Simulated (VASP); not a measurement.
# MgO (Fm-3m) in VASP: notebook

MgO is run at these levels: LDA; tasks: single point.

Program: VASP 6.6.1. These are calculated values, not measurements. Logs are shortened: lines on timing, memory, paths and dates and some standing lists are left out, and cuts for length are marked.

## 1. The cell of the first run

It takes space group Fm-3m (No. 225, cubic). The conventional cell has a = 4.257 Å, b = 4.257 Å, c = 4.257 Å, α = 90.00°, β = 90.00°, γ = 90.00°. Within 2.8 Å of Mg (site symmetry m-3m) lie 6 O at 2.13 Å. Within 2.8 Å of O (site symmetry m-3m) lie 6 Mg at 2.13 Å.

## 2. Single point, LDA

Input file INCAR:

```
SYSTEM = MgO
ALGO = Normal
EDIFF = 1E-6
ENCUT = 840
GGA = CA
GGA_COMPAT = .False.
ISIF = 2
ISMEAR = 0
LASPH = .True.
LCHARG = .True.
LELF = .True.
LREAL = .False.
LVHAR = .True.
LWAVE = .False.
NBANDS = 15
NELM = 120
PREC = Accurate
SIGMA = 0.01
```

Input file KPOINTS:

```
k-points
0
Gamma
  9 9 9
  0 0 0
```

Input file POSCAR:

```
MgO
1.0
    0.0000000000      2.1285000000      2.1285000000
    2.1285000000      0.0000000000      2.1285000000
    2.1285000000      2.1285000000      0.0000000000
Mg O
1 1
Direct
    0.0000000000      0.0000000000      0.0000000000
    0.5000000000      0.5000000000      0.5000000000
```

Potentials or basis: VASP PAW LDA potentials, release 64 (Mg_sv, O).

Run with:

```sh
$ cat potpaw_LDA.64/Mg_sv/POTCAR potpaw_LDA.64/O/POTCAR > POTCAR
$ mpirun -np 1 vasp_std > vasp.out
```

OUTCAR:

```text
SYSTEM = MgO
   EDIFF = 1E-6
   ENCUT = 840
   GGA = CA
   ISIF = 2
   ISMEAR = 0
   LASPH = .True.
   LREAL = .False.
   NELM = 120
   PREC = Accurate

 ion  position               nearest neighbor table
   1  0.000  0.000  0.000-
   2  0.500  0.500  0.500-

  LATTYP: Found a face centered cubic cell.
 ALAT       =     4.2570000000

  Lattice vectors:

 A1 = (   0.0000000000,   2.1285000000,   2.1285000000)
 A2 = (   2.1285000000,   0.0000000000,   2.1285000000)
 A3 = (   2.1285000000,   2.1285000000,   0.0000000000)

Analysis of symmetry for initial positions (statically):
=====================================================================
 Subroutine PRICEL returns:
 Original cell was already a primitive cell.

 Routine SETGRP: Setting up the symmetry group for a
 face centered cubic supercell.

 Subroutine GETGRP returns: Found 48 space group operations
 (whereof 48 operations were pure point group operations)
 out of a pool of 48 trial point group operations.

The static configuration has the point symmetry O_h .

Analysis of symmetry for dynamics (positions and initial velocities):
=====================================================================
 Subroutine PRICEL returns:
 Original cell was already a primitive cell.

 Routine SETGRP: Setting up the symmetry group for a
 face centered cubic supercell.

 Subroutine GETGRP returns: Found 48 space group operations
 (whereof 48 operations were pure point group operations)
 out of a pool of 48 trial point group operations.

The dynamic configuration has the point symmetry O_h .

 Subroutine INISYM returns: Found 48 space group operations
 (whereof 48 operations are pure point group operations),
 and found     1 'primitive' translations

----------------------------------------------------------------------------------------

                                     Primitive cell

  volume of cell :      19.2864

  direct lattice vectors                    reciprocal lattice vectors
     0.000000000  2.128500000  2.128500000    -0.234907212  0.234907212  0.234907212
     2.128500000  0.000000000  2.128500000     0.234907212 -0.234907212  0.234907212
     2.128500000  2.128500000  0.000000000     0.234907212  0.234907212 -0.234907212

  length of vectors
     3.010153568  3.010153568  3.010153568     0.406871226  0.406871226  0.406871226

  position of ions in fractional coordinates (direct lattice)
     0.000000000  0.000000000  0.000000000
     0.500000000  0.500000000  0.500000000
[... 81 lines left out ...]
   IBRION =     -1    ionic relax: 0-MD 1-quasi-New 2-CG
   NFREE  =      0    steps in history (QN), initial steepest desc. (CG)
   ISIF   =      2    stress and relaxation
   ISYM   =      2    0-nonsym 1-usesym 2-fastsym
   POTIM  = 0.5000    time-step for ionic-motion
   TEBEG  =    0.0;   TEEND  =   0.0 temperature during run
   PSTRESS=    0.0 pullay stress
   NELECT =      16.0000    total number of electrons
   NUPDOWN=      -1.0000    fix difference up-down
   EMIN   =  10.00;   EMAX   =-10.00  energy-range for DOS
   EFERMI =   0.00;   METHOD = LEGACY
   ISMEAR =     0;   SIGMA  =   0.01  broadening in eV -4-tet -1-fermi 0-gaus
   EFERMI_NEDOS =   21; number of points for ismear=-14 and -15
   IALGO  =     38    algorithm
   IMIX   =      4    mixing-type and parameters
     AMIX     =   0.40;   BMIX     =  1.00
     AMIX_MAG =   1.60;   BMIX_MAG =  1.00
  volume/ion in A,a.u.               =       9.64        65.08
  Fermi-wavevector in a.u.,A,eV,Ry     =   1.538265  2.906899 32.194913  2.366259
  Thomas-Fermi vector in A             =   2.644658
   LORBIT       =      0    0 simple, 1 ext, 2 COOP (PROOUT), +10 PAW based schemes
   GGA     = CA    functional components
   LHFCALC =     F    Hartree Fock is set to
   AEXX    =    0.0000 exact exchange contribution
   IVDW    =     0    specifies the selected vdW correction
   LEPSILON=     F    determine dielectric tensor
   LRPA    =     F    only Hartree local field effects (RPA)
 non-spin polarized calculation
 Gauss-broadening in eV      SIGMA  =   0.01
  energy-cutoff  :      840.00
  volume of cell :       19.29
 maximum number of plane-waves:      1075
   NGX = 15   NGY = 15   NGZ = 15

 number of electron      15.9999997 magnetization

 Free energy of the ion-electron system (eV)
  ---------------------------------------------------
  ext. energy  EPLUGINS =         0.00000000
  ---------------------------------------------------
  free energy    TOTEN  =       -13.19703223 eV

  energy without entropy =      -13.19703223  energy(sigma->0) =      -13.19703223

 E-fermi :   2.4967     XC(G=0): -11.7695

 val. band max:        2.3539109616   @ k =   0.0000   0.0000   0.0000
 cond. band min:       6.7194940117   @ k =   0.0000   0.0000   0.0000
 fundamental gap:      4.3655830501
 Fermi energy:         2.4966940771

 k-point     1 :       0.0000    0.0000    0.0000
  band No.  band energies     occupation
      1     -69.0902      2.00000
      2     -36.5547      2.00000
      3     -36.5547      2.00000
      4     -36.5547      2.00000
      5     -14.4686      2.00000
      6       2.3539      2.00000
      7       2.3539      2.00000
      8       2.3539      2.00000
      9       6.7195      0.00000
     10      17.7103      0.00000
     11      17.7103      0.00000
     12      17.7103      0.00000
     13      21.6538      0.00000
     14      23.2525      0.00000
[... 401 lines left out ...]
      2     -36.6210      2.00000
      3     -36.5807      2.00000
      4     -36.5807      2.00000
      5     -12.9975      2.00000
      6      -1.5712      2.00000
      7       1.0672      2.00000
      8       1.0672      2.00000
      9      11.3175      0.00000
     10      11.7381      0.00000
     11      14.9267      0.00000
     12      20.4492      0.00000
     13      20.4492      0.00000
     14      27.0613      0.00000
     15      28.1200      0.00000

 [... further k-points ...]
[... 5 lines left out ...]
  --------------------------------------------------------------------------------------
  -------------------------------------------------------------------------------------
  Total       -1.2047976     -1.2047976     -1.2047976      0.0000000      0.0000000     -0.0000000
  in kB     -100.0860923   -100.0860923   -100.0860923      0.0000000      0.0000000     -0.0000000
  external PRESSURE =    -100.0860923 kB  Pullay stress =       0.0000000 kB

 VOLUME and BASIS-vectors are now :
 -----------------------------------------------------------------------------
  energy-cutoff  :      840.00
  volume of cell :       19.29
      direct lattice vectors                 reciprocal lattice vectors
     0.000000000  2.128500000  2.128500000    -0.234907212  0.234907212  0.234907212
     2.128500000  0.000000000  2.128500000     0.234907212 -0.234907212  0.234907212
     2.128500000  2.128500000  0.000000000     0.234907212  0.234907212 -0.234907212

 POSITION                                       TOTAL-FORCE (eV/Angst)
 -----------------------------------------------------------------------------------
      0.00000      0.00000      0.00000        -0.000000      0.000000      0.000000
      2.12850      2.12850      2.12850         0.000000     -0.000000     -0.000000
 -----------------------------------------------------------------------------------
    total drift:                                0.000000      0.000000      0.000000

  FREE ENERGIE OF THE ION-ELECTRON SYSTEM (eV)
  ---------------------------------------------------
  free  energy   TOTEN  =       -13.1970322264 eV

  energy  without entropy=      -13.1970322264  energy(sigma->0) =      -13.19703223
```

OSZICAR:

```text
N       E                     dE             d eps       ncg     rms          rms(c)
DAV:   1     0.159571759665E+03    0.15957E+03   -0.13409E+04  1050   0.175E+03
DAV:   2    -0.873350079982E+01   -0.16831E+03   -0.15889E+03  1176   0.436E+02
DAV:   3    -0.147049992734E+02   -0.59715E+01   -0.59384E+01  1420   0.796E+01
DAV:   4    -0.148000653660E+02   -0.95066E-01   -0.95059E-01  1134   0.100E+01
DAV:   5    -0.148014225866E+02   -0.13572E-02   -0.13572E-02  1372   0.103E+00    0.848E+00
DAV:   6    -0.132674411983E+02    0.15340E+01   -0.25095E+00  1120   0.149E+01    0.289E+00
DAV:   7    -0.132271023855E+02    0.40339E-01   -0.13097E-01  1225   0.335E+00    0.170E+00
DAV:   8    -0.131979982584E+02    0.29104E-01   -0.45955E-02  1295   0.214E+00    0.322E-01
DAV:   9    -0.131969993817E+02    0.99888E-03   -0.33455E-03  1190   0.504E-01    0.809E-02
DAV:  10    -0.131970441044E+02   -0.44723E-04   -0.15643E-04  1330   0.167E-01    0.426E-02
DAV:  11    -0.131970323613E+02    0.11743E-04   -0.18427E-05  1281   0.515E-02    0.358E-03
DAV:  12    -0.131970322264E+02    0.13492E-06   -0.48783E-07   805   0.104E-02
   1 F= -.13197032E+02 E0= -.13197032E+02  d E =-.669544E-93
```

Run time: 14 s. Hardware: 1 thread of AMD EPYC 7R13 (Zen 3), shared host; peak memory 0.12 GiB.

Results:

```
Free energy            : -13.1970 eV
Pressure               : -10.0 GPa
Band gap on the k mesh : 4.37 eV
```

Levels at points of the mesh, in eV from the valence-band top:
```
           k point  band 4  band 5  band 6  band 7  band 8  band 9  band 10  band 11  band 12  band 13
(0.00, 0.00, 0.00)  -38.91  -16.82    0.00    0.00    0.00    4.37    15.36    15.36    15.36    19.30
```

Caveat: the cell stands under tension.

## 3. Single point, LDA

Input file INCAR:

```
PREC = Accurate ; ENCUT = 840
EDIFF = 1E-6 ; ISMEAR = -1
SIGMA = 0.05 ; LREAL = False
LASPH = True ; NELM = 120
ALGO = Normal ; ISIF = 2
LWAVE = False ; LCHARG = False
NBANDS = 15 ; GGA_COMPAT = False
```

Input file KPOINTS:

```
Automatic mesh
0
Gamma
  9 9 9
```

POSCAR is that of step 2.

Potentials or basis: VASP PAW LDA potentials, release 64 (Mg_sv, O).

Run with:

```sh
$ cat potpaw_LDA.64/Mg_sv/POTCAR potpaw_LDA.64/O/POTCAR > POTCAR
$ mpirun -np 1 vasp_std > vasp.out
```

It took 22 s on 1 thread of Intel Xeon Platinum 8488C (Sapphire Rapids), shared host; peak memory 0.14 GiB.

It converged, with:

```
Free energy            : -13.1970 eV
Pressure               : -10.0 GPa
Band gap on the k mesh : 4.37 eV
```

Levels at points of the mesh, in eV from the valence-band top:
```tsv
k point	band 5	band 6	band 7	band 8	band 9	band 10	band 11	band 12
(0.00, 0.00, 0.00)	-16.82	0.00	0.00	0.00	4.37	15.36	15.36	15.36
```

Caveat: the cell stands under tension.
